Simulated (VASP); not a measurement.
# BaTe (I4/mmm) in VASP: single point with PBE

Aim: the single point of BaTe with PBE.

Program: VASP 6.6.1. These are calculated values, not measurements. Logs are shortened: lines on timing, memory, paths and dates and some standing lists are left out, and cuts for length are marked.

### Step 1. The cell of the first run

The structure is tetragonal, space group I4/mmm (No. 139). The conventional cell has a = 4.967 Å, b = 4.967 Å, c = 6.820 Å, α = 90.00°, β = 90.00°, γ = 90.00°. Ba (site symmetry 4/mmm) has 6 Te at 3.41 to 3.51 Å within 4.5 Å. Te (site symmetry 4/mmm) has 6 Ba at 3.41 to 3.51 Å within 4.5 Å.

### Step 2. Single point, PBE (x and y stretched by +3 %, z held)

Input file INCAR:

```
PREC     = Accurate       # precision mode
ENCUT    = 520            # plane-wave cutoff, eV
EDIFF    = 1E-6           # SCF threshold, eV
ISMEAR   = -1             # smearing method
SIGMA    = 0.05           # smearing width, eV
LREAL    = F              # projectors in reciprocal space
LASPH    = T              # aspherical terms in the spheres
NELM     = 80             # most SCF steps
ALGO     = Normal         # electronic algorithm
ISIF     = 2              # what is computed and relaxed
LWAVE    = F              # write WAVECAR
LCHARG   = F              # write CHGCAR
GGA      = PE             # functional
NBANDS   = 15             # bands
```

Input file KPOINTS:

```
Automatic mesh
0
Gamma
  10 10 10
```

Input file POSCAR:

```
BaTe
1.0
    0.0000000000      3.5123000000      3.4100000000
    3.5123000000      0.0000000000      3.4100000000
    3.5123000000      3.5123000000      0.0000000000
Ba Te
1 1
Direct
    0.0000000000      0.0000000000      0.0000000000
    0.5000000000      0.5000000000      0.5000000000
```

Potentials or basis: VASP PAW PBE potentials, release 64 (Ba_sv, Te).

Command:

```sh
$ cat potpaw_PBE.64/Ba_sv/POTCAR potpaw_PBE.64/Te/POTCAR > POTCAR
$ mpirun -np 1 vasp_std > vasp.out
```

OUTCAR:

```text
PREC = Accurate
   ENCUT = 520
   EDIFF = 1E-6
   ISMEAR = -1
   LREAL = F
   LASPH = T
   NELM = 80
   ISIF = 2
   GGA = PE

 ion  position               nearest neighbor table
   1  0.000  0.000  0.000-   2 3.41   2 3.41   2 3.51   2 3.51   2 3.51   2 3.51
   2  0.500  0.500  0.500-   1 3.41   1 3.41   1 3.51   1 3.51   1 3.51   1 3.51

  LATTYP: Found a body centered tetragonal cell.
 ALAT       =     4.9671422951
 C/A-ratio  =     1.3730228761

  Lattice vectors:

 A1 = (   0.0000000000,  -3.5123000000,  -3.4100000000)
 A2 = (   0.0000000000,   3.5123000000,  -3.4100000000)
 A3 = (   3.5123000000,   0.0000000000,   3.4100000000)

Analysis of symmetry for initial positions (statically):
=====================================================================
 Subroutine PRICEL returns:
 Original cell was already a primitive cell.

 Routine SETGRP: Setting up the symmetry group for a
 body centered tetragonal supercell.

 Subroutine GETGRP returns: Found 16 space group operations
 (whereof 16 operations were pure point group operations)
 out of a pool of 16 trial point group operations.

The static configuration has the point symmetry D_4h.

Analysis of symmetry for dynamics (positions and initial velocities):
=====================================================================
 Subroutine PRICEL returns:
 Original cell was already a primitive cell.

 Routine SETGRP: Setting up the symmetry group for a
 body centered tetragonal supercell.

 Subroutine GETGRP returns: Found 16 space group operations
 (whereof 16 operations were pure point group operations)
 out of a pool of 16 trial point group operations.

The dynamic configuration has the point symmetry D_4h.

 Subroutine INISYM returns: Found 16 space group operations
 (whereof 16 operations are pure point group operations),
 and found     1 'primitive' translations

----------------------------------------------------------------------------------------

                                     Primitive cell

  volume of cell :      84.1332

  direct lattice vectors                    reciprocal lattice vectors
     0.000000000  3.512300000  3.410000000    -0.142356860  0.142356860  0.146627566
     3.512300000  0.000000000  3.410000000     0.142356860 -0.142356860  0.146627566
     3.512300000  3.512300000  0.000000000     0.142356860  0.142356860 -0.146627566

  length of vectors
     4.895339752  4.895339752  4.967142295     0.249059419  0.249059419  0.249059419

  position of ions in fractional coordinates (direct lattice)
     0.000000000  0.000000000  0.000000000
     0.500000000  0.500000000  0.500000000

  ion indices of the primitive-cell ions
   primitive index   ion index
                 1           1
                 2           2

----------------------------------------------------------------------------------------

 KPOINTS: Automatic mesh

Automatic generation of k-mesh.
 Grid dimensions read from file:
 generate k-points for:   10   10   10

 Generating k-lattice:

  Cartesian coordinates                     Fractional coordinates (reciprocal lattice)
    -0.014235686  0.014235686  0.014662757     0.100000000  0.000000000  0.000000000
     0.014235686 -0.014235686  0.014662757     0.000000000  0.100000000  0.000000000
     0.014235686  0.014235686 -0.014662757     0.000000000  0.000000000  0.100000000

  Length of vectors
     0.024905942  0.024905942  0.024905942

  Shift w.r.t. Gamma in fractional coordinates (k-lattice)
     0.000000000  0.000000000  0.000000000

 Subroutine IBZKPT returns following result:
 ===========================================

 Found    102 irreducible k-points:

 Following reciprocal coordinates:
            Coordinates               Weight
  0.000000  0.000000  0.000000      1.000000
  0.100000  0.000000  0.000000      8.000000
  0.200000  0.000000  0.000000      8.000000
  0.300000 -0.000000  0.000000      8.000000
  0.400000  0.000000  0.000000      8.000000
  0.500000  0.000000  0.000000      4.000000
[... 16 lines left out ...]
  0.300000  0.300000  0.000000      2.000000
  0.400000  0.300000  0.000000      8.000000
 [... further k-points ...]
   k-points           NKPTS =    102   k-points in BZ     NKDIM =    102   number of bands    NBANDS=     15
   number of dos      NEDOS =    301   number of ions     NIONS =      2
   total plane-waves  NPLWV =  51840
   dimension x,y,z NGX =    36 NGY =   36 NGZ =   40
   dimension x,y,z NGXF=    72 NGYF=   72 NGZF=   80
   ions per type =               1   1
   NGX,Y,Z   is equivalent  to a cutoff of  12.23, 12.23, 13.39 a.u.
   NGXF,Y,Z  is equivalent  to a cutoff of  24.45, 24.45, 26.78 a.u.
 SYSTEM =  unknown system
   PREC   = accura    normal or accurate (medium, high low for compatibility)
   ISTART =      0    job   : 0-new  1-cont  2-samecut
   ICHARG =      2    charge: 1-file 2-atom 10-const
   ISPIN  =      1    spin polarized calculation?
   LNONCOLLINEAR =      F non collinear calculations
   LSORBIT =      F    spin-orbit coupling
   LASPH  =      T    aspherical Exc in radial PAW
   ENCUT  =  520.0 eV  38.22 Ry    6.18 a.u.   9.10  9.10  9.24*2*pi/ulx,y,z
   NELM   =     80;   NELMIN=  2; NELMDL= -5     # of ELM steps
   EDIFF  = 0.1E-05   stopping-criterion for ELM
   LREAL  =      F    real-space projection
   EDIFFG = 0.1E-04   stopping-criterion for IOM
   NSW    =      0    number of steps for IOM
   IBRION =     -1    ionic relax: 0-MD 1-quasi-New 2-CG
   NFREE  =      0    steps in history (QN), initial steepest desc. (CG)
   ISIF   =      2    stress and relaxation
   ISYM   =      2    0-nonsym 1-usesym 2-fastsym
   POTIM  = 0.5000    time-step for ionic-motion
   TEBEG  =    0.0;   TEEND  =   0.0 temperature during run
   PSTRESS=    0.0 pullay stress
   NELECT =      16.0000    total number of electrons
   NUPDOWN=      -1.0000    fix difference up-down
   EMIN   =  10.00;   EMAX   =-10.00  energy-range for DOS
   EFERMI =   0.00;   METHOD = LEGACY
   ISMEAR =    -1;   SIGMA  =   0.05  broadening in eV -4-tet -1-fermi 0-gaus
   EFERMI_NEDOS =   21; number of points for ismear=-14 and -15
   IALGO  =     38    algorithm
   IMIX   =      4    mixing-type and parameters
     AMIX     =   0.40;   BMIX     =  1.00
     AMIX_MAG =   1.60;   BMIX_MAG =  1.00
  volume/ion in A,a.u.               =      42.07       283.88
  Fermi-wavevector in a.u.,A,eV,Ry     =   0.941439  1.779062 12.058950  0.886308
  Thomas-Fermi vector in A             =   2.068950
   LORBIT       =      0    0 simple, 1 ext, 2 COOP (PROOUT), +10 PAW based schemes
   GGA     = PE    functional components
   LHFCALC =     F    Hartree Fock is set to
   AEXX    =    0.0000 exact exchange contribution
   IVDW    =     0    specifies the selected vdW correction
   LEPSILON=     F    determine dielectric tensor
   LRPA    =     F    only Hartree local field effects (RPA)
 non-spin polarized calculation
  energy-cutoff  :      520.00
  volume of cell :       84.13
 maximum number of plane-waves:      2304
   NGX = 19   NGY = 19   NGZ = 19

 number of electron      16.0000000 magnetization

 Free energy of the ion-electron system (eV)
  ---------------------------------------------------
  ext. energy  EPLUGINS =         0.00000000
  ---------------------------------------------------
  free energy    TOTEN  =        -8.59060617 eV

  energy without entropy =       -8.59060616  energy(sigma->0) =       -8.59060617

 E-fermi :   3.1570     XC(G=0):  -8.3213

 val. band max:        2.4596501047   @ k =   0.0000   0.0000   0.0000
 cond. band min:       3.8722864789   @ k =   0.5000   0.5000   0.0000
 fundamental gap:      1.4126363742
 Fermi energy:         3.1569505333

 k-point     1 :       0.0000    0.0000    0.0000
  band No.  band energies     occupation
      1     -24.5693      2.00000
      2      -9.7341      2.00000
      3      -9.7249      2.00000
      4      -9.7249      2.00000
      5      -7.1882      2.00000
      6       2.3708      2.00000
      7       2.3708      2.00000
      8       2.4597      2.00000
      9       5.2517      0.00000
     10       5.2517      0.00000
     11       5.3268      0.00000
     12       5.4402      0.00000
     13       5.8844      0.00000
     14       6.0814      0.00000
     15       9.3899      0.00000

 k-point     2 :       0.1000    0.0000    0.0000
  band No.  band energies     occupation
      1     -24.5679      2.00000
      2      -9.7827      2.00000
      3      -9.7305      2.00000
      4      -9.7268      2.00000
      5      -7.1056      2.00000
      6       2.0325      2.00000
      7       2.2092      2.00000
      8       2.2632      2.00000
      9       5.3022      0.00000
     10       5.3897      0.00000
     11       5.5206      0.00000
     12       5.7787      0.00000
     13       6.1762      0.00000
     14       6.4093      0.00000
     15       9.7197      0.00000

 k-point     3 :       0.2000    0.0000    0.0000
  band No.  band energies     occupation
      1     -24.5642      2.00000
      2      -9.9109      2.00000
      3      -9.7319      2.00000
      4      -9.7319      2.00000
      5      -6.8988      2.00000
      6       1.3418      2.00000
      7       1.8659      2.00000
      8       1.8946      2.00000
      9       5.4094      0.00000
     10       5.7573      0.00000
     11       5.8421      0.00000
     12       6.7151      0.00000
     13       6.9380      0.00000
     14       7.2486      0.00000
     15      10.5197      0.00000
[... 343 lines left out ...]
 k-point    23 :       0.3000    0.3000    0.0000
  band No.  band energies     occupation
      1     -24.5555      2.00000
      2      -9.9770      2.00000
      3      -9.7895      2.00000
      4      -9.7895      2.00000
      5      -6.7854      2.00000
      6       0.7790      2.00000
      7       1.9799      2.00000
      8       1.9799      2.00000
      9       4.2695      0.00000
     10       6.3784      0.00000
     11       6.4849      0.00000
     12       7.5561      0.00000
     13       7.5561      0.00000
     14      10.0912      0.00000
     15      10.9141      0.00000

 k-point    24 :       0.4000    0.3000    0.0000
  band No.  band energies     occupation
      1     -24.5525      2.00000
      2      -9.9978      2.00000
      3      -9.8054      2.00000
      4      -9.7993      2.00000
      5      -6.7924      2.00000
      6       0.8767      2.00000
      7       1.7915      2.00000
      8       1.8772      2.00000
      9       4.2991      0.00000
     10       6.8439      0.00000
     11       6.8765      0.00000
     12       7.8765      0.00000
     13       7.9053      0.00000
     14       9.2037      0.00000
     15      10.5435      0.00000

 [... further k-points ...]

------------------------ aborting loop because EDIFF is reached ----------------------------------------

  FORCE on cell =-STRESS in cart. coord.  units (eV):
  Direction    XX          YY          ZZ          XY          YZ          ZX
  --------------------------------------------------------------------------------------
  -------------------------------------------------------------------------------------
  Total        0.5859089      0.5859089      1.8408137      0.0000000      0.0000000     -0.0000000
  in kB       11.1576593     11.1576593     35.0552322      0.0000000      0.0000000     -0.0000000
  external PRESSURE =      19.1235169 kB  Pullay stress =       0.0000000 kB

 VOLUME and BASIS-vectors are now :
 -----------------------------------------------------------------------------
  energy-cutoff  :      520.00
  volume of cell :       84.13
      direct lattice vectors                 reciprocal lattice vectors
     0.000000000  3.512300000  3.410000000    -0.142356860  0.142356860  0.146627566
     3.512300000  0.000000000  3.410000000     0.142356860 -0.142356860  0.146627566
     3.512300000  3.512300000  0.000000000     0.142356860  0.142356860 -0.146627566

 POSITION                                       TOTAL-FORCE (eV/Angst)
 -----------------------------------------------------------------------------------
      0.00000      0.00000      0.00000         0.000000      0.000000      0.000000
      3.51230      3.51230      3.41000        -0.000000     -0.000000      0.000000
 -----------------------------------------------------------------------------------
    total drift:                                0.000000      0.000000      0.000000

  FREE ENERGIE OF THE ION-ELECTRON SYSTEM (eV)
  ---------------------------------------------------
  free  energy   TOTEN  =        -8.5906061699 eV

  energy  without entropy=       -8.5906061623  energy(sigma->0) =       -8.59060617
```

It took 65 s on 1 thread of AMD EPYC 9R45 (Zen 5), shared host; peak memory 0.28 GiB.

Results:

```yaml
Free_energy: -8.5906 eV
Pressure: 1.9 GPa
Band_gap_on_the_k_mesh: 1.41 eV (least direct gap 1.80 eV)
```

Stress tensor (GPa, compression positive):
```
1.12 0.00 0.00
0.00 1.12 0.00
0.00 0.00 3.51
```

Levels at points of the mesh, in eV from the valence-band top:
```
           k point  band 4  band 5  band 6  band 7  band 8  band 9  band 10  band 11  band 12  band 13
(0.00, 0.00, 0.00)  -12.18   -9.65   -0.09   -0.09    0.00    2.79     2.79     2.87     2.98     3.42
(0.50, 0.00, 0.00)  -12.19   -8.85   -2.35   -1.24   -1.23    4.15     4.73     4.85     4.91     6.84
(0.50, 0.50, 0.00)  -12.28   -9.43   -1.11   -0.50   -0.50    1.41     4.44     4.66     5.69     5.72
(0.50, 0.00, 0.50)  -12.26   -9.44   -1.24   -0.45   -0.38    1.42     4.32     4.75     5.60     5.67
```

Caveat: the cell differs from its parent crystal (x and y stretched by +3 %, z held); spin-orbit coupling is left out, which moves the levels of the heavy elements. A k mesh can miss the band edges.
